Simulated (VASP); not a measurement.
# TePb (Fm-3m) in VASP: a series of runs

TePb is run at these levels: PBE; tasks: single point.

All numbers are computed with VASP 6.6.1; they aren't measurements. Logs are shortened: lines on timing, memory, paths and dates and some standing lists are left out, and cuts for length are marked.

## Step 1: The cell of the first run

It takes space group Fm-3m (No. 225, cubic). Conventional cell: a = 6.462 Å, b = 6.462 Å, c = 6.462 Å, α = 90.00°, β = 90.00°, γ = 90.00°. Within 4.3 Å of Te (site symmetry m-3m) lie 6 Pb at 3.23 Å. Pb (site symmetry m-3m) has 6 Te at 3.23 Å within 4.3 Å.

## Step 2: Single point, PBE

The input, INCAR:

```
  ALGO = Normal
  EDIFF = 1E-6
  ENCUT = 500
  GGA = PE
  GGA_COMPAT = False
  ISIF = 2
  ISMEAR = -1
  LASPH = True
  LCHARG = False
  LREAL = False
  LWAVE = False
  NBANDS = 17
  NELM = 120
  PREC = Accurate
  SIGMA = 0.05
```

The input, KPOINTS:

```
k-points
0
Gamma
  4 4 4
```

The input, POSCAR:

```
TePb
1.0
    0.0000000000      3.2310000000      3.2310000000
    3.2310000000      0.0000000000      3.2310000000
    3.2310000000      3.2310000000      0.0000000000
Te Pb
1 1
Direct
    0.5000000000      0.5000000000      0.5000000000
    0.0000000000      0.0000000000      0.0000000000
```

Potentials or basis: VASP PAW PBE potentials, release 64 (Te, Pb_d).

Launch:

```bash
cat potpaw_PBE.64/Te/POTCAR potpaw_PBE.64/Pb_d/POTCAR > POTCAR
mpirun -np 1 vasp_std > vasp.out
```

OUTCAR:

```text
EDIFF = 1E-6
   ENCUT = 500
   GGA = PE
   ISIF = 2
   ISMEAR = -1
   LASPH = True
   LREAL = False
   NELM = 120
   PREC = Accurate

 ion  position               nearest neighbor table
   1  0.500  0.500  0.500-   2 3.23   2 3.23   2 3.23   2 3.23   2 3.23   2 3.23
   2  0.000  0.000  0.000-   1 3.23   1 3.23   1 3.23   1 3.23   1 3.23   1 3.23

  LATTYP: Found a face centered cubic cell.
 ALAT       =     6.4620000000

  Lattice vectors:

 A1 = (   0.0000000000,   3.2310000000,   3.2310000000)
 A2 = (   3.2310000000,   0.0000000000,   3.2310000000)
 A3 = (   3.2310000000,   3.2310000000,   0.0000000000)

Analysis of symmetry for initial positions (statically):
=====================================================================
 Subroutine PRICEL returns:
 Original cell was already a primitive cell.

 Routine SETGRP: Setting up the symmetry group for a
 face centered cubic supercell.

 Subroutine GETGRP returns: Found 48 space group operations
 (whereof 48 operations were pure point group operations)
 out of a pool of 48 trial point group operations.

The static configuration has the point symmetry O_h .

Analysis of symmetry for dynamics (positions and initial velocities):
=====================================================================
 Subroutine PRICEL returns:
 Original cell was already a primitive cell.

 Routine SETGRP: Setting up the symmetry group for a
 face centered cubic supercell.

 Subroutine GETGRP returns: Found 48 space group operations
 (whereof 48 operations were pure point group operations)
 out of a pool of 48 trial point group operations.

The dynamic configuration has the point symmetry O_h .

 Subroutine INISYM returns: Found 48 space group operations
 (whereof 48 operations are pure point group operations),
 and found     1 'primitive' translations

----------------------------------------------------------------------------------------

                                     Primitive cell

  volume of cell :      67.4592

  direct lattice vectors                    reciprocal lattice vectors
     0.000000000  3.231000000  3.231000000    -0.154750851  0.154750851  0.154750851
     3.231000000  0.000000000  3.231000000     0.154750851 -0.154750851  0.154750851
     3.231000000  3.231000000  0.000000000     0.154750851  0.154750851 -0.154750851

  length of vectors
     4.569324020  4.569324020  4.569324020     0.268036337  0.268036337  0.268036337

  position of ions in fractional coordinates (direct lattice)
     0.500000000  0.500000000  0.500000000
     0.000000000  0.000000000  0.000000000

  ion indices of the primitive-cell ions
   primitive index   ion index
                 1           1
                 2           2

----------------------------------------------------------------------------------------

 KPOINTS: k-points

Automatic generation of k-mesh.
 Grid dimensions read from file:
 generate k-points for:    4    4    4

 Generating k-lattice:

  Cartesian coordinates                     Fractional coordinates (reciprocal lattice)
    -0.038687713  0.038687713  0.038687713     0.250000000  0.000000000  0.000000000
     0.038687713 -0.038687713  0.038687713     0.000000000  0.250000000  0.000000000
     0.038687713  0.038687713 -0.038687713     0.000000000  0.000000000  0.250000000

  Length of vectors
     0.067009084  0.067009084  0.067009084

  Shift w.r.t. Gamma in fractional coordinates (k-lattice)
     0.000000000  0.000000000  0.000000000

 Subroutine IBZKPT returns following result:
 ===========================================

 Found      8 irreducible k-points:

 Following reciprocal coordinates:
            Coordinates               Weight
  0.000000  0.000000  0.000000      1.000000
  0.250000  0.000000  0.000000      8.000000
  0.500000  0.000000  0.000000      4.000000
  0.250000  0.250000  0.000000      6.000000
  0.500000  0.250000  0.000000     24.000000
 -0.250000  0.250000  0.000000     12.000000
  0.500000  0.500000  0.000000      3.000000
 -0.250000  0.500000  0.250000      6.000000
   k-points           NKPTS =      8   k-points in BZ     NKDIM =      8   number of bands    NBANDS=     17
   number of dos      NEDOS =    301   number of ions     NIONS =      2
   total plane-waves  NPLWV =  46656
   dimension x,y,z NGX =    36 NGY =   36 NGZ =   36
   dimension x,y,z NGXF=    72 NGYF=   72 NGZF=   72
   ions per type =               1   1
   NGX,Y,Z   is equivalent  to a cutoff of  13.10, 13.10, 13.10 a.u.
   NGXF,Y,Z  is equivalent  to a cutoff of  26.20, 26.20, 26.20 a.u.
 SYSTEM =  unknown system
   PREC   = accura    normal or accurate (medium, high low for compatibility)
   ISTART =      0    job   : 0-new  1-cont  2-samecut
   ICHARG =      2    charge: 1-file 2-atom 10-const
   ISPIN  =      1    spin polarized calculation?
   LNONCOLLINEAR =      F non collinear calculations
   LSORBIT =      F    spin-orbit coupling
   LASPH  =      T    aspherical Exc in radial PAW
   ENCUT  =  500.0 eV  36.75 Ry    6.06 a.u.   8.33  8.33  8.33*2*pi/ulx,y,z
   NELM   =    120;   NELMIN=  2; NELMDL= -5     # of ELM steps
   EDIFF  = 0.1E-05   stopping-criterion for ELM
   LREAL  =      F    real-space projection
   EDIFFG = 0.1E-04   stopping-criterion for IOM
   NSW    =      0    number of steps for IOM
   IBRION =     -1    ionic relax: 0-MD 1-quasi-New 2-CG
   NFREE  =      0    steps in history (QN), initial steepest desc. (CG)
   ISIF   =      2    stress and relaxation
   ISYM   =      2    0-nonsym 1-usesym 2-fastsym
   POTIM  = 0.5000    time-step for ionic-motion
   TEBEG  =    0.0;   TEEND  =   0.0 temperature during run
   PSTRESS=    0.0 pullay stress
   NELECT =      20.0000    total number of electrons
   NUPDOWN=      -1.0000    fix difference up-down
   EMIN   =  10.00;   EMAX   =-10.00  energy-range for DOS
   EFERMI =   0.00;   METHOD = LEGACY
   ISMEAR =    -1;   SIGMA  =   0.05  broadening in eV -4-tet -1-fermi 0-gaus
   EFERMI_NEDOS =   21; number of points for ismear=-14 and -15
   IALGO  =     38    algorithm
   IMIX   =      4    mixing-type and parameters
     AMIX     =   0.40;   BMIX     =  1.00
     AMIX_MAG =   1.60;   BMIX_MAG =  1.00
  volume/ion in A,a.u.               =      33.73       227.62
  Fermi-wavevector in a.u.,A,eV,Ry     =   1.091619  2.062861 16.213147  1.191633
  Thomas-Fermi vector in A             =   2.227868
   LORBIT       =      0    0 simple, 1 ext, 2 COOP (PROOUT), +10 PAW based schemes
   GGA     = PE    functional components
   LHFCALC =     F    Hartree Fock is set to
   AEXX    =    0.0000 exact exchange contribution
   IVDW    =     0    specifies the selected vdW correction
   LEPSILON=     F    determine dielectric tensor
   LRPA    =     F    only Hartree local field effects (RPA)
 non-spin polarized calculation
  energy-cutoff  :      500.00
  volume of cell :       67.46
 maximum number of plane-waves:      1724
 NGX is ok and might be reduce to    36

 number of electron      20.0000003 magnetization

 Free energy of the ion-electron system (eV)
  ---------------------------------------------------
  ext. energy  EPLUGINS =         0.00000000
  ---------------------------------------------------
  free energy    TOTEN  =        -7.49391256 eV

  energy without entropy =       -7.49384509  energy(sigma->0) =       -7.49387882

 E-fermi :   5.9895     XC(G=0):  -9.3040

 val. band max:        5.6222515743   @ k =   0.5000   0.0000   0.0000
 cond. band min:       6.3566474996   @ k =   0.5000   0.0000   0.0000
 fundamental gap:      0.7343959253
 Fermi energy:         5.9894782571

 k-point     1 :       0.0000    0.0000    0.0000
  band No.  band energies     occupation
      1     -11.1046      2.00000
      2     -11.1046      2.00000
      3     -11.0950      2.00000
      4     -11.0950      2.00000
      5     -11.0950      2.00000
      6      -6.3968      2.00000
[... 9 lines left out ...]
     16      11.4185      0.00000
     17      12.9809      0.00000

 k-point     2 :       0.2500    0.0000    0.0000
  band No.  band energies     occupation
      1     -11.1117      2.00000
      2     -11.1117      2.00000
      3     -11.0937      2.00000
      4     -11.0868      2.00000
      5     -11.0868      2.00000
      6      -5.8773      2.00000
[... 9 lines left out ...]
     16      12.5092      0.00000
     17      15.9151      0.00000

 k-point     3 :       0.5000    0.0000    0.0000
  band No.  band energies     occupation
      1     -11.1195      2.00000
      2     -11.1195      2.00000
      3     -11.0927      2.00000
      4     -11.0777      2.00000
      5     -11.0777      2.00000
      6      -4.9611      2.00000
[... 9 lines left out ...]
     16      14.8640      0.00000
     17      14.8642      0.00000

 k-point     4 :       0.2500    0.2500    0.0000
  band No.  band energies     occupation
      1     -11.1302      2.00000
      2     -11.1000      2.00000
      3     -11.0990      2.00000
      4     -11.0825      2.00000
      5     -11.0825      2.00000
      6      -5.7137      2.00000
[... 9 lines left out ...]
     16      14.0474      0.00000
     17      14.0831      0.00000

 k-point     5 :       0.5000    0.2500    0.0000
  band No.  band energies     occupation
      1     -11.1418      2.00000
      2     -11.1057      2.00000
      3     -11.0952      2.00000
      4     -11.0784      2.00000
      5     -11.0742      2.00000
      6      -4.8635      2.00000
[... 9 lines left out ...]
     16      15.2787      0.00000
     17      16.0806      0.00000

 k-point     6 :      -0.2500    0.2500    0.0000
  band No.  band energies     occupation
      1     -11.1238      2.00000
      2     -11.1152      2.00000
      3     -11.0884      2.00000
      4     -11.0829      2.00000
      5     -11.0816      2.00000
      6      -5.1440      2.00000
[... 9 lines left out ...]
     16      14.2101      0.00000
     17      15.0157      0.00000

 k-point     7 :       0.5000    0.5000    0.0000
  band No.  band energies     occupation
      1     -11.1666      2.00000
      2     -11.1049      2.00000
      3     -11.0934      2.00000
      4     -11.0691      2.00000
      5     -11.0691      2.00000
      6      -4.7133      2.00000
[... 9 lines left out ...]
     16      16.5627      0.00000
     17      16.6697      0.00000

 k-point     8 :      -0.2500    0.5000    0.2500
  band No.  band energies     occupation
      1     -11.1484      2.00000
      2     -11.1062      2.00000
      3     -11.0876      2.00000
      4     -11.0876      2.00000
      5     -11.0691      2.00000
      6      -4.5547      2.00000
[... 9 lines left out ...]
     16      16.6641      0.00000
     17      16.7088      0.00000

------------------------ aborting loop because EDIFF is reached ----------------------------------------

  FORCE on cell =-STRESS in cart. coord.  units (eV):
  Direction    XX          YY          ZZ          XY          YZ          ZX
  --------------------------------------------------------------------------------------
  -------------------------------------------------------------------------------------
  Total        0.8795112      0.8795112      0.8795112     -0.0000000     -0.0000000      0.0000000
  in kB       20.8886838     20.8886838     20.8886838     -0.0000000     -0.0000000      0.0000000
  external PRESSURE =      20.8886838 kB  Pullay stress =       0.0000000 kB

 VOLUME and BASIS-vectors are now :
 -----------------------------------------------------------------------------
  energy-cutoff  :      500.00
  volume of cell :       67.46
      direct lattice vectors                 reciprocal lattice vectors
     0.000000000  3.231000000  3.231000000    -0.154750851  0.154750851  0.154750851
     3.231000000  0.000000000  3.231000000     0.154750851 -0.154750851  0.154750851
     3.231000000  3.231000000  0.000000000     0.154750851  0.154750851 -0.154750851

 POSITION                                       TOTAL-FORCE (eV/Angst)
 -----------------------------------------------------------------------------------
      3.23100      3.23100      3.23100         0.000000      0.000000     -0.000000
      0.00000      0.00000      0.00000         0.000000      0.000000      0.000000
 -----------------------------------------------------------------------------------
    total drift:                               -0.000000      0.000000      0.000000

  FREE ENERGIE OF THE ION-ELECTRON SYSTEM (eV)
  ---------------------------------------------------
  free  energy   TOTEN  =        -7.4939125552 eV

  energy  without entropy=       -7.4938450898  energy(sigma->0) =       -7.49387882
```

Wall time 17 s (1 thread of Intel Xeon (Emerald Rapids), shared host); peak memory 0.2 GiB.

Results:

```
Free energy            : -7.4939 eV
Pressure               : 2.1 GPa
Band gap on the k mesh : 0.73 eV
```

Levels at points of the mesh, in eV from the valence-band top:
| k point | band 7 | band 8 | band 9 | band 10 | band 11 | band 12 | band 13 | band 14 |
| --- | --- | --- | --- | --- | --- | --- | --- | --- |
| (0.00, 0.00, 0.00) | -5.60 | -1.35 | -1.35 | -1.35 | 4.08 | 4.08 | 4.08 | 5.80 |
| (0.50, 0.00, 0.00) | -8.59 | -0.89 | -0.89 | 0.00 | 0.73 | 1.27 | 1.27 | 8.39 |
| (0.50, 0.50, 0.00) | -7.30 | -4.50 | -2.80 | -2.80 | 3.29 | 5.48 | 5.48 | 6.71 |

Caveat: the k points lie up to 0.42 Å⁻¹ apart; spin-orbit coupling is left out, which moves the levels of the heavy elements. A k mesh can miss the band edges.

## Step 3: Single point, PBE, non-collinear spin, zero start, spin-orbit coupling

The input, INCAR:

```
SYSTEM = TePb
PREC = Accurate
ENCUT = 500
EDIFF = 1E-6
ISMEAR = -1
SIGMA = 0.05
LREAL = .False.
LASPH = .True.
NELM = 200
ALGO = Normal
ISIF = 2
LWAVE = .False.
LCHARG = .False.
MAGMOM = 0 0 0 0 0 0
LORBIT = 11
LSORBIT = .True.
GGA_COMPAT = .False.
LORBMOM = .True.
GGA = PE
NBANDS = 32
```

The input, KPOINTS:

```
Automatic mesh
0
Gamma
  4 4 4
  0 0 0
```

POSCAR is that of step 2.

Potentials or basis: VASP PAW PBE potentials, release 64 (Te, Pb_d).

Launch:

```bash
cat potpaw_PBE.64/Te/POTCAR potpaw_PBE.64/Pb_d/POTCAR > POTCAR
mpirun -np 1 vasp_ncl > vasp.out
```

Run time: 1.8 min. Hardware: 1 thread of Intel Xeon 8481C, shared host; peak memory 0.38 GiB.

Results (log left out):

* Free energy: -8.0087 eV
* Pressure: 1.8 GPa
* Net moment: 0.00 μB per cell
* Valence electrons inside the program's atomic spheres: Te 3.38; Pb 11.89

Moments on the atoms (μB; x, y, z):
```
Te  0.00 0.00 0.00
Pb  0.00 0.00 0.00
```

Caveat: the k points lie up to 0.42 Å⁻¹ apart.
